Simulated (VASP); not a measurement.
Wanted: the native input for a VASP 6.6.1 run.

```
Task                   : single point
Functional             : revPBE
Potentials or basis    : VASP PAW PBE potentials, release 64 (Fe)
Cutoff                 : 520 eV
k mesh                 : 17 × 17 × 17
Occupations            : fermi-dirac, width 0.1 eV
Spin                   : no spin polarisation
Dipole correction      : no
Further INCAR settings : ALGO = Normal; EDIFF = 1e-06; NBANDS = 10
```

The structure of Fe lies in POSCAR:

```
Fe
1.0
    0.0000000000      1.7343749128      1.7343749128
    1.7343749128      0.0000000000      1.7343749128
    1.7343749128      1.7343749128      0.0000000000
Fe
1
Direct
    0.0000000000      0.0000000000      0.0000000000
```

These files were run (other wordings do the same):

INCAR

```
SYSTEM = Fe
  PREC = Accurate
  ENCUT = 520
  EDIFF = 1E-6
  ISMEAR = -1
  SIGMA = 0.1
  LREAL = .FALSE.
  LASPH = .TRUE.
  NELM = 100
  ALGO = Normal
  ISIF = 2
  LWAVE = .FALSE.
  LCHARG = .FALSE.
  GGA = RE
  NBANDS = 10
```

KPOINTS

```
regular mesh
0
G
  17 17 17
  0 0 0
```

Potentials or basis: VASP PAW PBE potentials, release 64 (Fe).

Run with:

```sh
$ cat potpaw_PBE.64/Fe/POTCAR > POTCAR
$ mpirun -np 1 vasp_std > vasp.out
```

Results of the run:

The pressure is -0.4 GPa and the band gap on the k mesh is zero (band 4 reaches 7.88 eV, above the bottom of band 5 at 5.94 eV).

Caveat: the PAW data sets were made with another functional, which shifts forces and pressure a little; the run has no spin polarisation.

It took 7.6 s on 1 thread of Intel(R) Xeon(R) Platinum 8559C (Emerald Rapids), with other jobs on the host, peak memory 0.13 GiB.
